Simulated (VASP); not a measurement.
# AlN in VASP: further runs, part 2 of 2

VASP 6.6.1. The steps go on from the part before.

## 4. Single point, r2SCAN

POSCAR

```
AlN
1.0
    3.2100000000      0.0000000000      0.0000000000
   -1.6050000000      2.7799415461      0.0000000000
    0.0000000000      0.0000000000     28.0000000000
Al N
1 1
Direct
    0.3333333333      0.6666666667      0.5127500000
    0.6666666667      0.3333333333      0.4872500000
```

INCAR.step1

```
SYSTEM = AlN
ALGO     = Normal         ! electronic algorithm
DIPOL    = 0.5 0.5 0.500
EDIFF    = 1E-5           ! SCF threshold, eV
ENCUT    = 580            ! plane-wave cutoff, eV
GGA      = PE             ! functional
GGA_COMPAT= .False.      
IDIPOL   = 3            
ISMEAR   = 0              ! smearing method
LASPH    = .True.         ! aspherical terms in the spheres
LCHARG   = .False.        ! write CHGCAR
LDIPOL   = .True.       
LREAL    = .False.        ! projectors in reciprocal space
LWAVE    = .True.         ! write WAVECAR
NBANDS   = 11             ! bands
NELM     = 120            ! most SCF steps
NELMDL   = -8           
PREC     = Accurate       ! precision mode
SIGMA    = 0.02           ! smearing width, eV
```

INCAR.step2

```
SYSTEM = AlN
ALGO     = Normal         ! electronic algorithm
DIPOL    = 0.5 0.5 0.500
EDIFF    = 1E-6           ! SCF threshold, eV
ENCUT    = 580            ! plane-wave cutoff, eV
GGA_COMPAT= .False.      
IDIPOL   = 3            
ISIF     = 2              ! what is computed and relaxed
ISMEAR   = 0              ! smearing method
ISTART   = 1            
LASPH    = .True.         ! aspherical terms in the spheres
LCHARG   = .False.        ! write CHGCAR
LDIPOL   = .True.       
LMIXTAU  = .True.       
LREAL    = .False.        ! projectors in reciprocal space
LWAVE    = .False.        ! write WAVECAR
METAGGA  = R2SCAN         ! meta-GGA
NBANDS   = 11             ! bands
NELM     = 120            ! most SCF steps
PREC     = Accurate       ! precision mode
SIGMA    = 0.02           ! smearing width, eV
```

KPOINTS

```
k-points
0
Gamma
  9 9 1
  0 0 0
```

Potentials or basis: VASP PAW PBE potentials, release 64 (Al, N).

The run is started by

```
$ cat potpaw_PBE.64/Al/POTCAR potpaw_PBE.64/N/POTCAR > POTCAR
$ cp INCAR.step1 INCAR
$ mpirun -np 1 vasp_std > vasp.out
$ cp INCAR.step2 INCAR
$ mpirun -np 1 vasp_std > vasp.out
```

OUTCAR:

```text
SYSTEM = AlN
   EDIFF = 1E-6
   ENCUT = 580
   ISIF = 2
   ISMEAR = 0
   ISTART = 1
   LASPH = .True.
   LREAL = .False.
   METAGGA = R2SCAN
   NELM = 120
   PREC = Accurate

 ion  position               nearest neighbor table
   1  0.333  0.667  0.513-   2 1.99   2 1.99   2 1.99
   2  0.667  0.333  0.487-   1 1.99   1 1.99   1 1.99

  LATTYP: Found a hexagonal cell.
 ALAT       =     3.2100000000
 C/A-ratio  =     8.7227414330

  Lattice vectors:

 A1 = (   3.2100000000,   0.0000000000,   0.0000000000)
 A2 = (  -1.6050000000,   2.7799415461,   0.0000000000)
 A3 = (   0.0000000000,   0.0000000000,  28.0000000000)

Analysis of symmetry for initial positions (statically):
=====================================================================
 Subroutine PRICEL returns:
 Original cell was already a primitive cell.

 Routine SETGRP: Setting up the symmetry group for a
 hexagonal supercell.

 Subroutine GETGRP returns: Found  6 space group operations
 (whereof  6 operations were pure point group operations)
 out of a pool of 24 trial point group operations.

[... 167 lines left out ...]
      7      -0.2799      0.00000
      8       0.6312      0.00000
      9       1.7468      0.00000
     10       2.7237      0.00000
     11       3.0223      0.00000
[... 141 lines left out ...]
 k-point    12 :       0.3333    0.3333    0.0000
  band No.  band energies     occupation
      1     -17.3472      2.00000
      2      -8.0814      2.00000
      3      -7.6664      2.00000
      4      -5.0918      2.00000
      5      -1.2702      0.00000
      6       0.4725      0.00000
      7       2.5550      0.00000
      8       5.4830      0.00000
      9       5.5492      0.00000
     10       5.7253      0.00000
     11       6.0936      0.00000

------------------------ aborting loop because EDIFF is reached ----------------------------------------

 vacuum level on the upper side and lower side of the slab       (xc-potential included)        -1.868         1.854

  FORCE on cell =-STRESS in cart. coord.  units (eV):
  Direction    XX          YY          ZZ          XY          YZ          ZX
  --------------------------------------------------------------------------------------
  -------------------------------------------------------------------------------------
  Total       -3.9972603     -3.9972603     -3.4847557     -0.0000000      0.0000000     -0.0000000
  in kB      -25.6315156    -25.6315156    -22.3451973     -0.0000000      0.0000000     -0.0000000
  external PRESSURE =     -24.5360762 kB  Pullay stress =       0.0000000 kB

 VOLUME and BASIS-vectors are now :
 -----------------------------------------------------------------------------
  energy-cutoff  :      580.00
  volume of cell :      249.86
      direct lattice vectors                 reciprocal lattice vectors
     3.210000000  0.000000000  0.000000000     0.311526480  0.179859897  0.000000000
    -1.605000000  2.779941546  0.000000000     0.000000000  0.359719794  0.000000000
     0.000000000  0.000000000 28.000000000     0.000000000  0.000000000  0.035714286

 POSITION                                       TOTAL-FORCE (eV/Angst)
 -----------------------------------------------------------------------------------
     -0.00000      1.85329     14.35700         0.000000     -0.000000     -4.889678
      1.60500      0.92665     13.64300        -0.000000      0.000000      4.889678
 -----------------------------------------------------------------------------------
    total drift:                               -0.000001      0.000000     -0.000004

  FREE ENERGIE OF THE ION-ELECTRON SYSTEM (eV)
  ---------------------------------------------------
  free  energy   TOTEN  =       -16.1498656028 eV

  energy  without entropy=      -16.1498656028  energy(sigma->0) =      -16.14986560

 vacuum level on the upper side and lower side of the slab        -0.880         2.910
```

Run time: 5.3 min. Hardware: 1 thread of Intel Xeon 8481C, shared host; peak memory 0.45 GiB.

What came out:

```yaml
Free_energy: -16.1499 eV
Largest_force: 4.890 eV/Å
Band_gap_on_the_k_mesh: 1.37 eV
```

Forces in eV/Å, atoms in the order of the input:
```
Al   0.000  0.000 -4.890
N    0.000  0.000  4.890
```

Caveat: the PAW data sets were made with another functional, which shifts forces and pressure a little.

## 5. Single point, r2SCAN

This run uses another cell than the first one.

POSCAR

```
AlN
1.0
    3.2600000000      0.0000000000      0.0000000000
   -1.6300000000      2.8232428163      0.0000000000
    0.0000000000      0.0000000000     28.0000000000
Al N
1 1
Direct
    0.3333333333      0.6666666667      0.5051071429
    0.6666666667      0.3333333333      0.4948928571
```

INCAR.step1

```
PREC = Accurate
ENCUT = 580
ISMEAR = 0
SIGMA = 0.02
LREAL = F
LASPH = T
NELM = 120
LDIPOL = T
IDIPOL = 3
DIPOL = 0.5 0.5 0.500
NBANDS = 11
GGA = PE
ALGO = Normal
EDIFF = 1E-5
LWAVE = T
LCHARG = F
GGA_COMPAT = F
NELMDL = -8
```

INCAR.step2

```
PREC = Accurate
ENCUT = 580
EDIFF = 1E-6
ISMEAR = 0
SIGMA = 0.02
LREAL = F
LASPH = T
NELM = 120
ALGO = Normal
ISIF = 2
LWAVE = F
LCHARG = F
LDIPOL = T
IDIPOL = 3
DIPOL = 0.5 0.5 0.500
METAGGA = R2SCAN
LMIXTAU = T
NBANDS = 11
ISTART = 1
GGA_COMPAT = F
```

KPOINTS

```
Automatic mesh
0
Gamma
  9 9 1
```

The run is started by

```
$ cat potpaw_PBE.64/Al/POTCAR potpaw_PBE.64/N/POTCAR > POTCAR
$ cp INCAR.step1 INCAR
$ mpirun -np 1 vasp_std > vasp.out
$ cp INCAR.step2 INCAR
$ mpirun -np 1 vasp_std > vasp.out
```

Wall time 5 min (1 thread of Intel Xeon 8481C, shared host); peak memory 0.46 GiB.

The run converged. Its results:

```
Free energy            : -17.4868 eV
Largest force          : 2.015 eV/Å
Band gap on the k mesh : 2.54 eV (least direct gap 3.21 eV)
```

Forces on the atoms (eV/Å):
```
Al   0.000  0.000 -2.015
N    0.000  0.000  2.015
```

Levels at points of the mesh, in eV from the valence-band top:
```
           k point  band 1  band 2  band 3  band 4  band 5  band 6  band 7  band 8  band 9
(0.00, 0.00, 0.00)  -14.05   -2.22   -0.66   -0.66    2.54    4.79    5.23    5.95    6.51
```

Caveat: the PAW data sets were made with another functional, which shifts forces and pressure a little.

## 6. Single point, r2SCAN

POSCAR

```
AlN
1.0
    3.2100000000      0.0000000000      0.0000000000
   -1.6050000000      2.7799415461      0.0000000000
    0.0000000000      0.0000000000     28.0000000000
Al N
1 1
Direct
    0.3333333333      0.6666666667      0.5101964286
    0.6666666667      0.3333333333      0.4898035714
```

INCAR.step1

```
SYSTEM = AlN
PREC = Accurate
ENCUT = 580
ISMEAR = 0
SIGMA = 0.02
LREAL = .FALSE.
LASPH = .TRUE.
NELM = 120
LDIPOL = .TRUE.
IDIPOL = 3
DIPOL = 0.5 0.5 0.500
NBANDS = 11
GGA = PE
ALGO = Normal
EDIFF = 1E-5
LWAVE = .TRUE.
LCHARG = .FALSE.
GGA_COMPAT = .FALSE.
NELMDL = -8
```

INCAR.step2

```
SYSTEM = AlN
PREC = Accurate
ENCUT = 580
EDIFF = 1E-6
ISMEAR = 0
SIGMA = 0.02
LREAL = .FALSE.
LASPH = .TRUE.
NELM = 120
ALGO = Normal
ISIF = 2
LWAVE = .FALSE.
LCHARG = .FALSE.
LDIPOL = .TRUE.
IDIPOL = 3
DIPOL = 0.5 0.5 0.500
METAGGA = R2SCAN
LMIXTAU = .TRUE.
NBANDS = 11
ISTART = 1
GGA_COMPAT = .FALSE.
```

KPOINTS

```
Automatic mesh
0
G
  9 9 1
  0 0 0
```

Potentials or basis: VASP PAW PBE potentials, release 64 (Al, N).

The run is started by

```
$ cat potpaw_PBE.64/Al/POTCAR potpaw_PBE.64/N/POTCAR > POTCAR
$ cp INCAR.step1 INCAR
$ mpirun -np 1 vasp_std > vasp.out
$ cp INCAR.step2 INCAR
$ mpirun -np 1 vasp_std > vasp.out
```

Run time: 5.4 min. Hardware: 1 thread of Intel Xeon 8481C, shared host; peak memory 0.46 GiB.

The run converged. Its results:

```yaml
Free_energy: -16.7796 eV
Largest_force: 3.916 eV/Å
Band_gap_on_the_k_mesh: 1.97 eV (least direct gap 2.03 eV)
```

Forces on the atoms (eV/Å):
```
Al   0.000  0.000 -3.916
N    0.000  0.000  3.916
```

Levels at points of the mesh, in eV from the valence-band top:
```tsv
k point	band 1	band 2	band 3	band 4	band 5	band 6	band 7	band 8
(0.00, 0.00, 0.00)	-13.85	-2.72	-0.05	-0.05	1.97	4.41	4.91	5.80
```

Caveat: the PAW data sets were made with another functional, which shifts forces and pressure a little.

## 7. Overview

| cell | gap on the mesh (eV) | largest force (eV/Å) |
| --- | --- | --- |
| a = 3.210, b = 3.210, c = 28.000 Å, angles 90.0, 90.0, 120.0°, 2 atoms, atomic positions A | 0.03 | 6.61 |
| a = 3.010, b = 3.010, c = 28.000 Å, angles 90.0, 90.0, 120.0°, 2 atoms, atomic positions B | 0.06 | 5.77 |
| a = 3.210, b = 3.210, c = 28.000 Å, angles 90.0, 90.0, 120.0°, 2 atoms, atomic positions C | 1.37 | 4.89 |
| a = 3.260, b = 3.260, c = 28.000 Å, angles 90.0, 90.0, 120.0°, 2 atoms, atomic positions D | 2.54 | 2.01 |
| a = 3.210, b = 3.210, c = 28.000 Å, angles 90.0, 90.0, 120.0°, 2 atoms, atomic positions E | 1.97 | 3.92 |

Alike in all rows: task single point; level r2SCAN; potentials or basis VASP PAW PBE potentials, release 64 (Al, N); no spin polarisation; k mesh 9 × 9 × 1; cutoff (eV) 580; smearing gaussian 0.02 eV.

Caveats: the PAW data sets were made with another functional, which shifts forces and pressure a little; semilocal functionals underestimate gaps, and a narrow one can read as zero (at least some runs).

Total energies depend on the potentials used, so only differences within one code and one set of settings carry meaning.
